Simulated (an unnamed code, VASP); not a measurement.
## Two plane-wave programs on GaN

The input INCAR:

```
  PREC = Accurate
  ENCUT = 520
  EDIFF = 1E-6
  ISMEAR = 0
  SIGMA = 0.05
  LREAL = False
  LASPH = True
  NELM = 60
  ALGO = Normal
  ISIF = 2
  LWAVE = False
  LCHARG = False
  GGA = PE
  NBANDS = 16
```

KPOINTS

```
regular mesh
0
Gamma
  10 10 10
```

File POSCAR:

```
GaN
1.0
    0.0000000000      2.2742384928      2.2742384928
    2.2742384928      0.0000000000      2.2742384928
    2.2742384928      2.2742384928      0.0000000000
Ga N
1 1
Direct
    0.0000000000      0.0000000000      0.0000000000
    0.8489342150      0.8489342150      0.5111516764
```

Input for the unnamed code:

```yaml
crystal:
  lattice:
    - [0.0, 2.2742384928, 2.2742384928]
    - [2.2742384928, 0.0, 2.2742384928]
    - [2.2742384928, 2.2742384928, 0.0]
  atoms:
    - { symbol: Ga, position: [0.0, 0.0, 0.0] }
    - { symbol: "N", position: [0.848934215, 0.848934215, 0.5111516764] }
basis:
  ecutwfc: 420
kpoints:
  mp_grid: { grid: [10, 10, 10] }
hamiltonian:
  xc: pbe
scf:
  occupations: { method: gaussian, width: 0.05 }
output:
  forces: true
  stress: true
  eigenvalues: true
```

Alike in both runs: task single point; functional PBE; k mesh 10 × 10 × 10; occupations gaussian, width 0.05 eV; no spin polarisation.

|  | VASP | unnamed code |
| --- | --- | --- |
| version | VASP 6.6.1 | unnamed code |
| potentials or method | VASP PAW PBE potentials, release 64 (Ga_d, N), cutoff 520 eV | scalar-relativistic, plane waves, PAW |
| valence electrons in the cell | 18 | 18 |

VASP gave:

```
gap on the k mesh at the Fermi level (eV) : 1.36
least direct gap on the mesh (eV)         : 1.36
rms of the force components (eV/Å)        : 21.478
```

Problem. Which values does the unnamed code return?

Solution. gap on the k mesh at the Fermi level (eV): 1.35; least direct gap on the mesh (eV): 1.35; rms of the force components (eV/Å): 21.753.

Atom by atom the forces differ by 0.275 eV/Å (rms over components).

Cost of the runs:

|  | unnamed code | VASP |
| --- | --- | --- |
| wall time | 4.1 s | not given |
| run on | 2 threads | 1 core |
| processor | Arm Neoverse V2 | Intel Xeon 8259CL |
| launch command | `dft run input.yaml --threads 2 --pin off --max-ram 5120MiB --backend cpu --events-out ev --progress --plain --runs-dir out` | `mpirun -np 1 vasp_std > vasp.out` |

Each time is that of a single run on a shared host, so it is rough. A time includes anything else that the run computed. The unnamed code was a development build. These times show the scale of the cost.
